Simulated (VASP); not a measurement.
Here is a VASP 6.6.1 calculation.

INCAR

```
SYSTEM = Sn2Bi2S
  ALGO = Normal
  EDIFF = 1E-6
  ENCUT = 520
  GGA = PE
  ISIF = 2
  ISMEAR = 0
  LASPH = .TRUE.
  LCHARG = .FALSE.
  LREAL = .FALSE.
  LWAVE = .FALSE.
  NBANDS = 40
  NELM = 100
  PREC = Accurate
  SIGMA = 0.1
```

Contents of KPOINTS:

```
k-points
0
G
  4 4 4
  0 0 0
```

Contents of POSCAR:

```
Sn2Bi2S
1.0
    4.4712551500      0.0000000000      0.0000000000
    0.0000000000      4.4712551500      0.0000000000
    0.0000000000      0.0000000000      7.1761852600
Sn Bi S
2 2 1
Direct
    0.5000000000      0.0000000000      0.0000000000
    0.0000000000      0.5000000000      0.0000000000
    0.5000000000      0.5000000000      0.6649608700
    0.5000000000      0.5000000000      0.3350391300
    0.5000000000      0.5000000000      0.0000000000
```

Potentials or basis: VASP PAW PBE potentials, release 64 (Sn_d, Bi_d, S).

Run with:

```console
$ cat potpaw_PBE.64/Sn_d/POTCAR potpaw_PBE.64/Bi_d/POTCAR potpaw_PBE.64/S/POTCAR > POTCAR
$ mpirun -np 1 vasp_std > vasp.out
```

Q: What does it give for the pressure?

A: 35.6 GPa.

Q: Estimate the largest force.

A: 4.483 eV/Å.

Q: Estimate the band gap on the k mesh.

A: Zero (bands 32 and 33 overlap by 3.00 eV).

Stress tensor (GPa, compression positive):
```
29.28  0.00  0.00
 0.00 29.28  0.00
 0.00  0.00 48.30
```

Caveat: the stress differs along the axes, from 29 to 48 GPa; spin-orbit coupling is left out, which moves the levels of the heavy elements; forces of over 1 eV/Å act on the atoms, so gaps and moduli don't describe the material at rest.

The PBE single point behind this (5 atoms in its input) took 81 s of wall time on one MPI rank of Intel Xeon Platinum 8259CL (Skylake/Cascade Lake). The host was shared with other jobs.
